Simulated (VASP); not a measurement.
# Rb2ZrH4 (P6mm) in VASP: relaxation of cell and atoms with PBE

Aim: the relaxation of cell and atoms of Rb2ZrH4 with PBE.

Everything below comes from runs of VASP 6.6.1. Logs are shortened: lines on timing, memory, paths and dates and some standing lists are left out, and cuts for length are marked.

## (1) The cell of the first run

Symmetry: P6mm, No. 183, hexagonal system. Conventional cell: a = 5.141 Å, b = 5.141 Å, c = 6.967 Å, α = 90.00°, β = 90.00°, γ = 120.00°. Rb (site symmetry 3m) has 7 H at 2.86 to 3.58 Å and 3 Rb at 2.97 Å within 3.8 Å. Zr (site symmetry 6mm) has 1 H at 1.33 Å within 1.8 Å. Within 3.8 Å of H (site symmetry 3m) lie 1 Rb at 2.86 Å and 6 H at 2.97 to 3.64 Å and 3 Zr at 3.07 Å. H (site symmetry 6mm) has 1 Zr at 1.33 Å within 1.8 Å. H (site symmetry 6mm) has 1 H at 2.11 Å within 2.8 Å.

The cell was generated, and may not be a known phase.

## (2) Relaxation of cell and atoms, PBE

Input file INCAR:

```
SYSTEM = Rb2ZrH4
PREC     = Accurate       ! precision mode
ENCUT    = 500            ! plane-wave cutoff, eV
EDIFF    = 1E-7           ! SCF threshold, eV
ISMEAR   = 0              ! smearing method
SIGMA    = 0.15           ! smearing width, eV
LREAL    = .False.        ! projectors in reciprocal space
LASPH    = .True.         ! aspherical terms in the spheres
NELM     = 120            ! most SCF steps
ALGO     = Normal         ! electronic algorithm
ISIF     = 3              ! what is computed and relaxed
LWAVE    = .False.        ! write WAVECAR
LCHARG   = .False.        ! write CHGCAR
GGA      = PE             ! functional
IBRION   = 2              ! ionic algorithm
NSW      = 36             ! ionic steps
EDIFFG   = -0.08          ! ionic threshold
GGA_COMPAT= .False.      
NELMIN   = 4
```

Input file KPOINTS:

```
Automatic mesh
0
Gamma
  3 3 2
  0 0 0
```

Input file POSCAR:

```
Rb2ZrH4
1.0
    5.1410916900      0.0000000000      0.0000000000
   -2.5705458400      4.4523160000      0.0000000000
    0.0000000000      0.0000000000      6.9670649700
Rb Zr H
2 1 4
Direct
    0.3333333300      0.6666666700      0.3269954400
    0.6666666700      0.3333333300      0.3269954400
    0.0000000000      0.0000000000      0.8475271100
    0.3333333300      0.6666666700      0.7368950000
    0.6666666700      0.3333333300      0.7368950000
    0.0000000000      0.0000000000      0.0385503800
    0.0000000000      0.0000000000      0.3416208500
```

Potentials or basis: VASP PAW PBE potentials, release 64 (Rb_sv, Zr_sv, H).

On the command line:

```sh
$ cat potpaw_PBE.64/Rb_sv/POTCAR potpaw_PBE.64/Zr_sv/POTCAR potpaw_PBE.64/H/POTCAR > POTCAR
$ mpirun -np 1 vasp_std > vasp.out
```

OUTCAR:

```text
SYSTEM = Rb2ZrH4
   PREC = Accurate
   ENCUT = 500
   EDIFF = 1E-7
   ISMEAR = 0
   LREAL = .False.
   LASPH = .True.
   NELM = 120
   ISIF = 3
   GGA = PE
   IBRION = 2
   NSW = 36
   EDIFFG = -0.08
   NELMIN = 4

 ion  position               nearest neighbor table
   1  0.333  0.667  0.327-   4 2.86   2 2.97   2 2.97   2 2.97   7 2.97   7 2.97   7 2.97   3 4.47
                             3 4.47   3 4.47   3 4.69   3 4.69   3 4.69
   2  0.667  0.333  0.327-   5 2.86   1 2.97   1 2.97   1 2.97   7 2.97   7 2.97   7 2.97   3 4.47
                             3 4.47   3 4.47   3 4.69   3 4.69   3 4.69
   3  0.000  0.000  0.848-   6 1.33   2 4.47   1 4.47   1 4.47   2 4.47   2 4.47   1 4.47   1 4.69
                             2 4.69   2 4.69   1 4.69   2 4.69   1 4.69
   4  0.333  0.667  0.737-   1 2.86
   5  0.667  0.333  0.737-   2 2.86
   6  0.000  0.000  0.039-   3 1.33
   7  0.000  0.000  0.342-   1 2.97   2 2.97   1 2.97   2 2.97   2 2.97   1 2.97

  LATTYP: Found a hexagonal cell.
 ALAT       =     5.1410916900
 C/A-ratio  =     1.3551722844

  Lattice vectors:

 A1 = (   5.1410916900,   0.0000000000,   0.0000000000)
 A2 = (  -2.5705458400,   4.4523160000,   0.0000000000)
 A3 = (   0.0000000000,   0.0000000000,   6.9670649700)

Analysis of symmetry for initial positions (statically):
=====================================================================
 Subroutine PRICEL returns:
 Original cell was already a primitive cell.

 Routine SETGRP: Setting up the symmetry group for a
 hexagonal supercell.

 Subroutine GETGRP returns: Found 12 space group operations
 (whereof 12 operations were pure point group operations)
 out of a pool of 24 trial point group operations.

The static configuration has the point symmetry C_6v.

Analysis of symmetry for dynamics (positions and initial velocities):
=====================================================================
 Subroutine PRICEL returns:
 Original cell was already a primitive cell.

 Routine SETGRP: Setting up the symmetry group for a
 hexagonal supercell.

 Subroutine GETGRP returns: Found 12 space group operations
 (whereof 12 operations were pure point group operations)
 out of a pool of 24 trial point group operations.

The dynamic configuration has the point symmetry C_6v.

 Subroutine INISYM returns: Found 12 space group operations
 (whereof 12 operations are pure point group operations),
 and found     1 'primitive' translations

----------------------------------------------------------------------------------------

                                     Primitive cell

  volume of cell :     159.4745

  direct lattice vectors                    reciprocal lattice vectors
     5.141091690  0.000000000  0.000000000     0.194511217  0.112301103  0.000000000
    -2.570545840  4.452316000  0.000000000     0.000000000  0.224602207  0.000000000
     0.000000000  0.000000000  6.967064970     0.000000000  0.000000000  0.143532464

  length of vectors
     5.141091690  5.141091682  6.967064970     0.224602207  0.224602207  0.143532464

  position of ions in fractional coordinates (direct lattice)
     0.333333330  0.666666670  0.326995440
     0.666666670  0.333333330  0.326995440
     0.000000000  0.000000000  0.847527110
     0.333333330  0.666666670  0.736895000
     0.666666670  0.333333330  0.736895000
     0.000000000  0.000000000  0.038550380
     0.000000000  0.000000000  0.341620850

  ion indices of the primitive-cell ions
   primitive index   ion index
                 1           1
                 2           2
                 3           3
                 4           4
                 5           5
                 6           6
                 7           7

----------------------------------------------------------------------------------------

 KPOINTS: Automatic mesh

Automatic generation of k-mesh.
 Grid dimensions read from file:
 generate k-points for:    3    3    2

 Generating k-lattice:

  Cartesian coordinates                     Fractional coordinates (reciprocal lattice)
     0.064837072  0.037433701  0.000000000     0.333333333 -0.000000000  0.000000000
     0.000000000  0.074867402  0.000000000     0.000000000  0.333333333  0.000000000
     0.000000000  0.000000000  0.071766232     0.000000000  0.000000000  0.500000000

  Length of vectors
     0.074867402  0.074867402  0.071766232

  Shift w.r.t. Gamma in fractional coordinates (k-lattice)
     0.000000000  0.000000000  0.000000000

 Subroutine IBZKPT returns following result:
 ===========================================

 Found      6 irreducible k-points:

 Following reciprocal coordinates:
            Coordinates               Weight
  0.000000  0.000000  0.000000      1.000000
  0.333333  0.000000  0.000000      6.000000
  0.333333  0.333333  0.000000      2.000000
  0.000000  0.000000  0.500000      1.000000
  0.333333  0.000000  0.500000      6.000000
  0.333333  0.333333  0.500000      2.000000
   k-points           NKPTS =      6   k-points in BZ     NKDIM =      6   number of bands    NBANDS=     21
   number of dos      NEDOS =    301   number of ions     NIONS =      7
   total plane-waves  NPLWV =  86400
   dimension x,y,z NGX =    40 NGY =   40 NGZ =   54
   dimension x,y,z NGXF=    80 NGYF=   80 NGZF=  108
   ions per type =               2   1   4
   NGX,Y,Z   is equivalent  to a cutoff of  12.93, 12.93, 12.89 a.u.
   NGXF,Y,Z  is equivalent  to a cutoff of  25.87, 25.87, 25.77 a.u.
 SYSTEM =  Rb2ZrH4
   PREC   = accura    normal or accurate (medium, high low for compatibility)
   ISTART =      0    job   : 0-new  1-cont  2-samecut
   ICHARG =      2    charge: 1-file 2-atom 10-const
   ISPIN  =      1    spin polarized calculation?
   LNONCOLLINEAR =      F non collinear calculations
   LSORBIT =      F    spin-orbit coupling
   LASPH  =      T    aspherical Exc in radial PAW
   ENCUT  =  500.0 eV  36.75 Ry    6.06 a.u.   9.37  9.37 12.70*2*pi/ulx,y,z
   NELM   =    120;   NELMIN=  4; NELMDL= -5     # of ELM steps
   EDIFF  = 0.1E-06   stopping-criterion for ELM
   LREAL  =      F    real-space projection
   EDIFFG = -.8E-01   stopping-criterion for IOM
   NSW    =     36    number of steps for IOM
   IBRION =      2    ionic relax: 0-MD 1-quasi-New 2-CG
   NFREE  =      1    steps in history (QN), initial steepest desc. (CG)
   ISIF   =      3    stress and relaxation
   ISYM   =      2    0-nonsym 1-usesym 2-fastsym
   POTIM  = 0.5000    time-step for ionic-motion
   TEBEG  =    0.0;   TEEND  =   0.0 temperature during run
   PSTRESS=    0.0 pullay stress
   NELECT =      34.0000    total number of electrons
   NUPDOWN=      -1.0000    fix difference up-down
   EMIN   =  10.00;   EMAX   =-10.00  energy-range for DOS
   EFERMI =   0.00;   METHOD = LEGACY
   ISMEAR =     0;   SIGMA  =   0.15  broadening in eV -4-tet -1-fermi 0-gaus
   EFERMI_NEDOS =   21; number of points for ismear=-14 and -15
   IALGO  =     38    algorithm
   IMIX   =      4    mixing-type and parameters
     AMIX     =   0.40;   BMIX     =  1.00
     AMIX_MAG =   1.60;   BMIX_MAG =  1.00
  volume/ion in A,a.u.               =      22.78       153.74
  Fermi-wavevector in a.u.,A,eV,Ry     =   0.977997  1.848146 13.013668  0.956478
  Thomas-Fermi vector in A             =   2.108738
   LORBIT       =      0    0 simple, 1 ext, 2 COOP (PROOUT), +10 PAW based schemes
   GGA     = PE    functional components
   LHFCALC =     F    Hartree Fock is set to
   AEXX    =    0.0000 exact exchange contribution
   IVDW    =     0    specifies the selected vdW correction
   LEPSILON=     F    determine dielectric tensor
   LRPA    =     F    only Hartree local field effects (RPA)
 conjugate gradient relaxation of ions
 non-spin polarized calculation
 Gauss-broadening in eV      SIGMA  =   0.15
  energy-cutoff  :      500.00
  volume of cell :      159.47
 maximum number of plane-waves:      4081
 NGX is ok and might be reduce to    40

--------------------------------------- Ionic step        1  -------------------------------------------

 number of electron      34.0000001 magnetization

 Free energy of the ion-electron system (eV)
  ---------------------------------------------------
  ext. energy  EPLUGINS =         0.00000000
  ---------------------------------------------------
  free energy    TOTEN  =       -15.65617183 eV

  energy without entropy =      -15.59651617  energy(sigma->0) =      -15.62634400

------------------------ aborting loop because EDIFF is reached ----------------------------------------

  FORCE on cell =-STRESS in cart. coord.  units (eV):
  Direction    XX          YY          ZZ          XY          YZ          ZX
  --------------------------------------------------------------------------------------
  -------------------------------------------------------------------------------------
  Total       -2.5774292     -2.5774292     15.5024430     -0.0000000      0.0000000      0.0000000
  in kB      -25.8944172    -25.8944171    155.7469446     -0.0000000      0.0000000      0.0000000
  external PRESSURE =      34.6527034 kB  Pullay stress =       0.0000000 kB
[... 104 lines left out ...]
  FREE ENERGIE OF THE ION-ELECTRON SYSTEM (eV)
  ---------------------------------------------------
  free  energy   TOTEN  =       -17.5104894557 eV

  energy  without entropy=      -17.4218016914  energy(sigma->0) =      -17.46614557

[... ionic steps 4 to 22 ...]

--------------------------------------- Ionic step       23  -------------------------------------------

 number of electron      34.0000000 magnetization

------------------------ aborting loop because EDIFF is reached ----------------------------------------

  FORCE on cell =-STRESS in cart. coord.  units (eV):
  Direction    XX          YY          ZZ          XY          YZ          ZX
  --------------------------------------------------------------------------------------
  -------------------------------------------------------------------------------------
  Total        0.2261778      0.2261778      0.2030878      0.0000000      0.0000000      0.0000000
  in kB        2.8560628      2.8560628      2.5644944      0.0000000      0.0000000      0.0000000
  external PRESSURE =       2.7588733 kB  Pullay stress =       0.0000000 kB
[... 67 lines left out ...]
  energy  without entropy=      -20.0996564924  energy(sigma->0) =      -20.13985068

--------------------------------------- Ionic step       25  -------------------------------------------

 number of electron      34.0000000 magnetization

 Free energy of the ion-electron system (eV)
  ---------------------------------------------------
  ext. energy  EPLUGINS =         0.00000000
  ---------------------------------------------------
  free energy    TOTEN  =       -20.19089182 eV

  energy without entropy =      -20.11105338  energy(sigma->0) =      -20.15097260

 E-fermi :   2.9196     XC(G=0):  -8.5722

 val. band max:        2.9186242215   @ k =   0.3333   0.0000   0.0000
 cond. band min:       3.0049943959   @ k =   0.0000   0.0000   0.0000
 fundamental gap:      0.0863701744
 Fermi energy:         2.9196372733

 k-point     1 :       0.0000    0.0000    0.0000
  band No.  band energies     occupation
      1     -47.2977      2.00000
      2     -26.8689      2.00000
      3     -25.5464      2.00000
      4     -25.3719      2.00000
      5     -25.3719      2.00000
      6     -25.0321      2.00000
[... 167 lines left out ...]
  FREE ENERGIE OF THE ION-ELECTRON SYSTEM (eV)
  ---------------------------------------------------
  free  energy   TOTEN  =       -20.1908918151 eV

  energy  without entropy=      -20.1110533780  energy(sigma->0) =      -20.15097260

 reached required accuracy - stopping structural energy minimisation
```

Run time: 10 min. Hardware: 1 thread of Intel Xeon 8481C, shared host; peak memory 0.31 GiB.

What came out:

* Free energy: -20.1909 eV
* Relaxed volume: 18.06 Å³/atom
* Relaxed cell: a = 4.813 Å, b = 4.813 Å, c = 6.300 Å, α = 90.00°, β = 90.00°, γ = 120.00°
* Space group after relaxing (to 0.1 Å): P6mm (No. 183)
* Energy gained by relaxing: 647.8 meV/atom
* Ionic steps: 25
* Pressure after relaxing: 0.3 GPa
* Largest force after relaxing: 0.064 eV/Å
* Band gap on the k mesh: zero (bands 17 and 18 overlap by 0.28 eV)

Forces in eV/Å, atoms in the order of the input:
```
Rb   0.000  0.000 -0.064
Rb   0.000  0.000 -0.064
Zr   0.000  0.000  0.050
H    0.000  0.000  0.053
H    0.000  0.000  0.053
H    0.000  0.000  0.012
H    0.000  0.000 -0.040
```

Stress tensor (GPa, compression positive):
```
 0.48  0.00  0.00
 0.00  0.48  0.00
 0.00  0.00 -0.07
```

The path:
```tsv
step	energy change (eV)	largest force (eV/Å)	pressure (GPa)	volume (Å³)
1	0.0000	14.6294	3.47	159.47
2	-1.7571	1.3023	-4.57	170.30
3	-1.8543	1.3019	-4.64	169.61
4	-1.9673	1.2959	-4.69	168.88
5	-2.7312	1.1657	-3.98	164.28
6	-2.6362	2.6741	-2.17	161.90
7	-2.7811	1.1348	-3.63	163.59
8	-2.7884	1.1112	-3.34	163.16
9	-2.7888	1.1154	-3.39	163.24
10	-3.0793	1.2077	-2.74	153.51
11	-3.6056	1.4897	1.58	126.65
12	-3.6067	1.5322	3.82	119.63
13	-3.7827	1.4463	4.36	117.02
14	-3.7085	2.7690	8.47	109.32
15	-3.8800	1.2111	5.22	114.51
16	-3.9017	0.9778	6.35	112.17
17	-4.1864	1.1988	3.79	117.71
18	-4.3226	2.1234	0.77	128.60
19	-4.3339	1.8907	1.23	126.29
20	-4.4727	0.4162	-0.26	129.81
21	-4.4810	0.2871	-0.63	130.96
22	-4.4958	0.2441	-0.43	129.93
23	-4.5218	0.2278	0.28	126.88
24	-4.5239	0.2512	0.60	125.67
25	-4.5347	0.0642	0.30	126.39
```

Final structure:
```yaml
crystal:
  lattice:
    - [4.81326, 0.00000, 0.00000]
    - [-2.40663, 4.16840, 0.00000]
    - [0.00000, 0.00000, 6.29956]
  atoms:
    - { symbol: Rb, position: [0.33333, 0.66667, 0.27299] }
    - { symbol: Rb, position: [0.66667, 0.33333, 0.27299] }
    - { symbol: Zr, position: [0.00000, 0.00000, 0.76545] }
    - { symbol: H, position: [0.33333, 0.66667, 0.75575] }
    - { symbol: H, position: [0.66667, 0.33333, 0.75575] }
    - { symbol: H, position: [0.00000, 0.00000, 0.08500] }
    - { symbol: H, position: [0.00000, 0.00000, 0.44756] }
```

Caveat: the k points lie up to 0.50 Å⁻¹ apart in the final cell; the volume moved by over 15 % at a fixed basis, so the end points are rough; the relaxation stopped at a loose force limit of 0.08 eV/Å, so its end isn't a converged minimum.

The gap in the log of VASP goes by the Fermi energy; the results here count the filled bands.